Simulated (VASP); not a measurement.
# Sr (Fm-3m) in VASP: notebook

Runs on Sr. Level: LDA. Tasks: single point.

Everything below comes from runs of VASP 6.6.1. Logs are shortened: lines on timing, memory, paths and dates and some standing lists are left out, and cuts for length are marked.

## (1) The cell of the first run

It takes space group Fm-3m (No. 225, cubic). Conventional cell: a = 5.806 Å, b = 5.806 Å, c = 5.806 Å, α = 90.00°, β = 90.00°, γ = 90.00°. Sr (site symmetry m-3m) has 12 Sr at 4.11 Å within 5.4 Å.

## (2) Single point, LDA

File INCAR:

```
  PREC = Accurate
  ENCUT = 520
  EDIFF = 1E-6
  ISMEAR = -1
  SIGMA = 0.1
  LREAL = False
  LASPH = True
  NELM = 100
  ALGO = Normal
  ISIF = 2
  LWAVE = False
  LCHARG = False
  NBANDS = 11
```

File KPOINTS:

```
regular mesh
0
Gamma
  15 15 15
```

File POSCAR:

```
Sr
1.0
    0.0000000000      2.9028949100      2.9028949100
    2.9028949100      0.0000000000      2.9028949100
    2.9028949100      2.9028949100      0.0000000000
Sr
1
Direct
    0.0000000000      0.0000000000      0.0000000000
```

Potentials or basis: VASP PAW LDA potentials, release 64 (Sr_sv).

Started as:

```
cat potpaw_LDA.64/Sr_sv/POTCAR > POTCAR
mpirun -np 1 vasp_std > vasp.out
```

OUTCAR:

```text
PREC = Accurate
   ENCUT = 520
   EDIFF = 1E-6
   ISMEAR = -1
   LREAL = False
   LASPH = True
   NELM = 100
   ISIF = 2

 ion  position               nearest neighbor table
   1  0.000  0.000  0.000-

  LATTYP: Found a face centered cubic cell.
 ALAT       =     5.8057898200

  Lattice vectors:

 A1 = (   0.0000000000,   2.9028949100,   2.9028949100)
 A2 = (   2.9028949100,   0.0000000000,   2.9028949100)
 A3 = (   2.9028949100,   2.9028949100,   0.0000000000)

Analysis of symmetry for initial positions (statically):
=====================================================================
 Subroutine PRICEL returns:
 Original cell was already a primitive cell.

 Routine SETGRP: Setting up the symmetry group for a
 face centered cubic supercell.

 Subroutine GETGRP returns: Found 48 space group operations
 (whereof 48 operations were pure point group operations)
 out of a pool of 48 trial point group operations.

The static configuration has the point symmetry O_h .

Analysis of symmetry for dynamics (positions and initial velocities):
=====================================================================
 Subroutine PRICEL returns:
 Original cell was already a primitive cell.

 Routine SETGRP: Setting up the symmetry group for a
 face centered cubic supercell.

 Subroutine GETGRP returns: Found 48 space group operations
 (whereof 48 operations were pure point group operations)
 out of a pool of 48 trial point group operations.

The dynamic configuration has the point symmetry O_h .

 Subroutine INISYM returns: Found 48 space group operations
 (whereof 48 operations are pure point group operations),
 and found     1 'primitive' translations

----------------------------------------------------------------------------------------

                                     Primitive cell

  volume of cell :      48.9242

  direct lattice vectors                    reciprocal lattice vectors
     0.000000000  2.902894910  2.902894910    -0.172241854  0.172241854  0.172241854
     2.902894910  0.000000000  2.902894910     0.172241854 -0.172241854  0.172241854
     2.902894910  2.902894910  0.000000000     0.172241854  0.172241854 -0.172241854

  length of vectors
     4.105313352  4.105313352  4.105313352     0.298331642  0.298331642  0.298331642

  position of ions in fractional coordinates (direct lattice)
     0.000000000  0.000000000  0.000000000

  ion indices of the primitive-cell ions
   primitive index   ion index
                 1           1

----------------------------------------------------------------------------------------

 KPOINTS: regular mesh

Automatic generation of k-mesh.
 Grid dimensions read from file:
 generate k-points for:   15   15   15

 Generating k-lattice:

  Cartesian coordinates                     Fractional coordinates (reciprocal lattice)
    -0.011482790  0.011482790  0.011482790     0.066666667  0.000000000  0.000000000
     0.011482790 -0.011482790  0.011482790     0.000000000  0.066666667  0.000000000
     0.011482790  0.011482790 -0.011482790     0.000000000  0.000000000  0.066666667

  Length of vectors
     0.019888776  0.019888776  0.019888776

  Shift w.r.t. Gamma in fractional coordinates (k-lattice)
     0.000000000  0.000000000  0.000000000

 Subroutine IBZKPT returns following result:
 ===========================================

 Found    120 irreducible k-points:

 Following reciprocal coordinates:
            Coordinates               Weight
  0.000000  0.000000  0.000000      1.000000
  0.066667  0.000000  0.000000      8.000000
  0.133333  0.000000  0.000000      8.000000
  0.200000  0.000000  0.000000      8.000000
  0.266667  0.000000  0.000000      8.000000
  0.333333  0.000000  0.000000      8.000000
[... 16 lines left out ...]
  0.133333  0.133333  0.000000      6.000000
  0.200000  0.133333  0.000000     24.000000
 [... further k-points ...]
   k-points           NKPTS =    120   k-points in BZ     NKDIM =    120   number of bands    NBANDS=     11
   number of dos      NEDOS =    301   number of ions     NIONS =      1
   total plane-waves  NPLWV =  32768
   dimension x,y,z NGX =    32 NGY =   32 NGZ =   32
   dimension x,y,z NGXF=    64 NGYF=   64 NGZF=   64
   ions per type =               1
   NGX,Y,Z   is equivalent  to a cutoff of  12.96, 12.96, 12.96 a.u.
   NGXF,Y,Z  is equivalent  to a cutoff of  25.92, 25.92, 25.92 a.u.
 SYSTEM =  unknown system
   PREC   = accura    normal or accurate (medium, high low for compatibility)
   ISTART =      0    job   : 0-new  1-cont  2-samecut
   ICHARG =      2    charge: 1-file 2-atom 10-const
   ISPIN  =      1    spin polarized calculation?
   LNONCOLLINEAR =      F non collinear calculations
   LSORBIT =      F    spin-orbit coupling
   LASPH  =      T    aspherical Exc in radial PAW
   ENCUT  =  520.0 eV  38.22 Ry    6.18 a.u.   7.63  7.63  7.63*2*pi/ulx,y,z
   NELM   =    100;   NELMIN=  2; NELMDL= -5     # of ELM steps
   EDIFF  = 0.1E-05   stopping-criterion for ELM
   LREAL  =      F    real-space projection
   EDIFFG = 0.1E-04   stopping-criterion for IOM
   NSW    =      0    number of steps for IOM
   IBRION =     -1    ionic relax: 0-MD 1-quasi-New 2-CG
   NFREE  =      0    steps in history (QN), initial steepest desc. (CG)
   ISIF   =      2    stress and relaxation
   ISYM   =      2    0-nonsym 1-usesym 2-fastsym
   POTIM  = 0.5000    time-step for ionic-motion
   TEBEG  =    0.0;   TEEND  =   0.0 temperature during run
   PSTRESS=    0.0 pullay stress
   NELECT =      10.0000    total number of electrons
   NUPDOWN=      -1.0000    fix difference up-down
   EMIN   =  10.00;   EMAX   =-10.00  energy-range for DOS
   EFERMI =   0.00;   METHOD = LEGACY
   ISMEAR =    -1;   SIGMA  =   0.10  broadening in eV -4-tet -1-fermi 0-gaus
   EFERMI_NEDOS =   21; number of points for ismear=-14 and -15
   IALGO  =     38    algorithm
   IMIX   =      4    mixing-type and parameters
     AMIX     =   0.40;   BMIX     =  1.00
     AMIX_MAG =   1.60;   BMIX_MAG =  1.00
  volume/ion in A,a.u.               =      48.92       330.16
  Fermi-wavevector in a.u.,A,eV,Ry     =   0.964347  1.822352 12.652955  0.929966
  Thomas-Fermi vector in A             =   2.093971
   LORBIT       =      0    0 simple, 1 ext, 2 COOP (PROOUT), +10 PAW based schemes
   GGA     = CA    functional components
   LHFCALC =     F    Hartree Fock is set to
   AEXX    =    0.0000 exact exchange contribution
   IVDW    =     0    specifies the selected vdW correction
   LEPSILON=     F    determine dielectric tensor
   LRPA    =     F    only Hartree local field effects (RPA)
 non-spin polarized calculation
  energy-cutoff  :      520.00
  volume of cell :       48.92
 maximum number of plane-waves:      1363
   NGX = 15   NGY = 15   NGZ = 15

 number of electron      10.0000000 magnetization

 Free energy of the ion-electron system (eV)
  ---------------------------------------------------
  ext. energy  EPLUGINS =         0.00000000
  ---------------------------------------------------
  free energy    TOTEN  =        -1.91510823 eV

  energy without entropy =       -1.87590138  energy(sigma->0) =       -1.89550480

 E-fermi :   1.8279     XC(G=0):  -7.9317

 val. band max:        1.8212139191   @ k =  -0.2667   0.4667   0.2000
 cond. band min:       1.9087875068   @ k =  -0.4000   0.2667   0.0000
 fundamental gap:      0.0875735877
 Fermi energy:         1.8278835820

 k-point     1 :       0.0000    0.0000    0.0000
  band No.  band energies     occupation
      1     -34.4005      2.00000
      2     -16.3557      2.00000
      3     -16.3557      2.00000
      4     -16.3557      2.00000
      5      -2.0012      2.00000
      6       4.2001      0.00000
      7       4.2001      0.00000
      8       4.2001      0.00000
      9       5.8542      0.00000
     10       5.8542      0.00000
     11       9.3669      0.00000

 k-point     2 :       0.0667    0.0000    0.0000
  band No.  band energies     occupation
      1     -34.3994      2.00000
      2     -16.3694      2.00000
      3     -16.3575      2.00000
      4     -16.3575      2.00000
      5      -1.9199      2.00000
      6       4.0784      0.00000
      7       4.2400      0.00000
      8       4.2400      0.00000
      9       5.7997      0.00000
     10       5.7997      0.00000
     11       9.5793      0.00000

 k-point     3 :       0.1333    0.0000    0.0000
  band No.  band energies     occupation
      1     -34.3964      2.00000
      2     -16.4078      2.00000
      3     -16.3625      2.00000
      4     -16.3625      2.00000
      5      -1.6821      2.00000
      6       3.7716      0.00000
      7       4.3350      0.00000
      8       4.3350      0.00000
      9       5.6907      0.00000
     10       5.6907      0.00000
     11      10.0311      0.00000

 k-point     4 :       0.2000    0.0000    0.0000
  band No.  band energies     occupation
      1     -34.3919      2.00000
      2     -16.4636      2.00000
      3     -16.3698      2.00000
      4     -16.3698      2.00000
      5      -1.3067      2.00000
      6       3.3866      0.00000
      7       4.4017      0.00000
      8       4.4017      0.00000
      9       5.6700      0.00000
     10       5.6700      0.00000
     11       9.6176      0.00000
[... 239 lines left out ...]
 k-point    22 :      -0.0667    0.0667    0.0000
  band No.  band energies     occupation
      1     -34.3977      2.00000
      2     -16.3884      2.00000
      3     -16.3654      2.00000
      4     -16.3581      2.00000
      5      -1.7864      2.00000
      6       3.9032      0.00000
      7       4.2856      0.00000
      8       4.3106      0.00000
      9       5.6092      0.00000
     10       5.8381      0.00000
     11       9.9040      0.00000

 k-point    23 :       0.1333    0.1333    0.0000
  band No.  band energies     occupation
      1     -34.3950      2.00000
      2     -16.4064      2.00000
      3     -16.3739      2.00000
      4     -16.3739      2.00000
      5      -1.5766      2.00000
      6       3.6506      0.00000
      7       4.4249      0.00000
      8       4.4249      0.00000
      9       5.1445      0.00000
     10       6.0211      0.00000
     11      10.4108      0.00000

 k-point    24 :       0.2000    0.1333    0.0000
  band No.  band energies     occupation
      1     -34.3917      2.00000
      2     -16.4428      2.00000
      3     -16.3832      2.00000
      4     -16.3808      2.00000
      5      -1.2995      2.00000
      6       3.3865      0.00000
      7       4.4651      0.00000
      8       4.5399      0.00000
      9       4.9493      0.00000
     10       6.0949      0.00000
     11      10.6456      0.00000

 [... further k-points ...]

------------------------ aborting loop because EDIFF is reached ----------------------------------------

  FORCE on cell =-STRESS in cart. coord.  units (eV):
  Direction    XX          YY          ZZ          XY          YZ          ZX
  --------------------------------------------------------------------------------------
  -------------------------------------------------------------------------------------
  Total       -0.0128529     -0.0128529     -0.0128529     -0.0000000      0.0000000      0.0000000
  in kB       -0.4209100     -0.4209100     -0.4209100     -0.0000000      0.0000000      0.0000000
  external PRESSURE =      -0.4209100 kB  Pullay stress =       0.0000000 kB

 VOLUME and BASIS-vectors are now :
 -----------------------------------------------------------------------------
  energy-cutoff  :      520.00
  volume of cell :       48.92
      direct lattice vectors                 reciprocal lattice vectors
     0.000000000  2.902894910  2.902894910    -0.172241854  0.172241854  0.172241854
     2.902894910  0.000000000  2.902894910     0.172241854 -0.172241854  0.172241854
     2.902894910  2.902894910  0.000000000     0.172241854  0.172241854 -0.172241854

 POSITION                                       TOTAL-FORCE (eV/Angst)
 -----------------------------------------------------------------------------------
      0.00000      0.00000      0.00000         0.000000      0.000000      0.000000
 -----------------------------------------------------------------------------------
    total drift:                                0.000000      0.000000      0.000000

  FREE ENERGIE OF THE ION-ELECTRON SYSTEM (eV)
  ---------------------------------------------------
  free  energy   TOTEN  =        -1.9151082267 eV

  energy  without entropy=       -1.8759013808  energy(sigma->0) =       -1.89550480
```

Wall time 24 s (1 thread of Intel Xeon Platinum 8488C (Sapphire Rapids), shared host); peak memory 0.19 GiB.

Results:

| Quantity | Value |
| --- | --- |
| Free energy | -1.9151 eV |
| Pressure | 0.0 GPa |

Levels at points of the mesh, in eV from the Fermi level:
```tsv
k point	band 1	band 2	band 3	band 4	band 5	band 6	band 7	band 8	band 9	band 10
(0.00, 0.00, 0.00)	-36.23	-18.18	-18.18	-18.18	-3.83	2.37	2.37	2.37	4.03	4.03
```

## (3) Single point, LDA (48.92 Å³/atom)

File INCAR:

```
  ALGO = Normal
  EDIFF = 1E-7
  ENCUT = 520
  GGA = CA
  ISIF = 2
  ISMEAR = -1
  LASPH = T
  LCHARG = F
  LREAL = F
  LWAVE = F
  NBANDS = 11
  NELM = 80
  PREC = Accurate
  SIGMA = 0.1
```

File KPOINTS:

```
k-points
0
Gamma
  15 15 15
```

POSCAR is that of step 2.

Potentials or basis: VASP PAW LDA potentials, release 64 (Sr_sv).

Started as:

```
cat potpaw_LDA.64/Sr_sv/POTCAR > POTCAR
mpirun -np 1 vasp_std > vasp.out
```

Wall time 28 s (1 thread of Intel Xeon Platinum 8488C (Sapphire Rapids), shared host); peak memory 0.19 GiB.

It converged, with:

- Free energy: -1.9151 eV
- Pressure: 0.0 GPa

Levels at points of the mesh, in eV from the Fermi level:
```
           k point  band 2  band 3  band 4  band 5  band 6  band 7  band 8  band 9
(0.00, 0.00, 0.00)  -18.18  -18.18  -18.18   -3.83    2.37    2.37    2.37    4.03
```

## (4) Single point, LDA (50.88 Å³/atom)

This run uses another cell than the first one, of 50.88 Å³/atom.

File INCAR:

```
SYSTEM = Sr
ALGO = Normal
EDIFF = 1E-6
ENCUT = 520
ISIF = 2
ISMEAR = -1
LASPH = .True.
LCHARG = .True.
LELF = .True.
LREAL = .False.
LVHAR = .True.
LWAVE = .False.
NBANDS = 11
NELM = 80
PREC = Accurate
SIGMA = 0.1
```

File KPOINTS:

```
k-points
0
Gamma
  15 15 15
  0 0 0
```

File POSCAR:

```
Sr
1.0
    0.0000000000      2.9410952763      2.9410952763
    2.9410952763      0.0000000000      2.9410952763
    2.9410952763      2.9410952763      0.0000000000
Sr
1
Direct
    0.0000000000      0.0000000000      0.0000000000
```

Started as:

```
cat potpaw_LDA.64/Sr_sv/POTCAR > POTCAR
mpirun -np 1 vasp_std > vasp.out
```

Wall time 28 s (1 thread of Intel Xeon Platinum 8488C (Sapphire Rapids), shared host); peak memory 0.19 GiB.

It converged, with:

```
Free energy : -1.9116 eV
Pressure    : -0.5 GPa
```

Levels at points of the mesh, in eV from the Fermi level:
```
           k point  band 2  band 3  band 4  band 5  band 6  band 7  band 8  band 9
(0.00, 0.00, 0.00)  -18.27  -18.27  -18.27   -3.77    2.33    2.33    2.33    3.92
```

## (5) Single point, LDA (52.84 Å³/atom)

This run uses another cell than the first one, of 52.84 Å³/atom.

File INCAR:

```
  PREC = Accurate
  ENCUT = 520
  EDIFF = 1E-6
  ISMEAR = -1
  SIGMA = 0.1
  LREAL = F
  LASPH = T
  NELM = 80
  ALGO = Normal
  ISIF = 2
  LWAVE = F
  LCHARG = F
  NBANDS = 11
```

File KPOINTS:

```
regular mesh
0
Gamma
  15 15 15
```

File POSCAR:

```
Sr
1.0
    0.0000000000      2.9783282830      2.9783282830
    2.9783282830      0.0000000000      2.9783282830
    2.9783282830      2.9783282830      0.0000000000
Sr
1
Direct
    0.0000000000      0.0000000000      0.0000000000
```

Started as:

```
cat potpaw_LDA.64/Sr_sv/POTCAR > POTCAR
mpirun -np 1 vasp_std > vasp.out
```

Wall time 29 s (1 thread of Intel Xeon Platinum 8488C (Sapphire Rapids), shared host); peak memory 0.2 GiB.

Results (log left out):

```yaml
Free_energy: -1.9025 eV
Pressure: -1.0 GPa
```

Levels at points of the mesh, in eV from the Fermi level:
```
           k point  band 2  band 3  band 4  band 5  band 6  band 7  band 8  band 9
(0.00, 0.00, 0.00)  -18.35  -18.35  -18.35   -3.71    2.29    2.29    2.29    3.81
```

(Part 1 of 2 ends here.)
